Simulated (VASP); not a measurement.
Wanted: the native input for a VASP 6.6.1 run.

* Task: single point
* Functional: PBE
* Dispersion: D3(BJ)
* Potentials or basis: VASP PAW PBE potentials, release 64 (Zr_sv, S)
* Cutoff: 500 eV
* k mesh: 7 × 5 × 2
* Occupations: gaussian, width 0.05 eV
* Spin: no spin polarisation
* Dipole correction: no
* Further INCAR settings: ALGO = Normal; EDIFF = 1e-06; NBANDS = 60

The structure of ZrS2 lies in POSCAR:

```
ZrS2
1.0
    1.8177468622     -3.1484299206      0.0000000000
    0.0000000000      0.0000000000     -5.7220639572
   10.9064811732      6.2968598413     -3.5762899732
Zr S
4 8
Direct
    0.5000000000     -0.0781250000      0.1250000000
    0.0000000000     -0.2343750000      0.3750000000
    0.5000000000     -0.3906250000      0.6250000000
    0.0000000000     -0.5468750000      0.8750000000
    0.5000000000      0.1458230216      0.9583333333
    0.0000000000      0.6145730216      0.2083333333
    0.5000000000      0.4583230216      0.4583333333
    0.0000000000      0.3020730216      0.7083333333
    1.0000000000      0.2291769784      0.0416666667
    0.5000000000      0.0729269784      0.2916666667
    0.0000000000     -0.0833230216      0.5416666667
    0.5000000000     -0.2395730216      0.7916666667
```

This cell differs from its parent crystal: the part above a cut slid along it.

One way to write it, as run:

INCAR

```
ALGO = Normal ; EDIFF = 1E-6
ENCUT = 500 ; GGA = PE
GGA_COMPAT = False ; ISIF = 2
ISMEAR = 0 ; IVDW = 12
LASPH = True ; LCHARG = True
LELF = True ; LREAL = False
LVHAR = True ; LWAVE = False
NBANDS = 60 ; NELM = 120
PREC = Accurate ; SIGMA = 0.05
```

KPOINTS

```
k-points
0
Gamma
  7 5 2
```

Potentials or basis: VASP PAW PBE potentials, release 64 (Zr_sv, S).

Run with:

```sh
$ cat potpaw_PBE.64/Zr_sv/POTCAR potpaw_PBE.64/S/POTCAR > POTCAR
$ mpirun -np 1 vasp_std > vasp.out
```

It gave:

```yaml
Pressure: 6.7 GPa
Largest_force: 7.640 eV/Å
Band_gap_on_the_k_mesh: zero (bands 48 and 49 overlap by 0.03 eV)
Dispersion_energy_per_atom: -0.361 eV
```

Caveat: the cell differs from its parent crystal (the part above a cut slid along it); the stress differs along the axes, from 2 to 10 GPa; forces of over 1 eV/Å act on the atoms, so gaps and moduli don't describe the material at rest.

It took 8.1 min on 1 thread of Oxide Virtual Turin-like Processor, with other jobs on the host, peak memory 0.42 GiB.
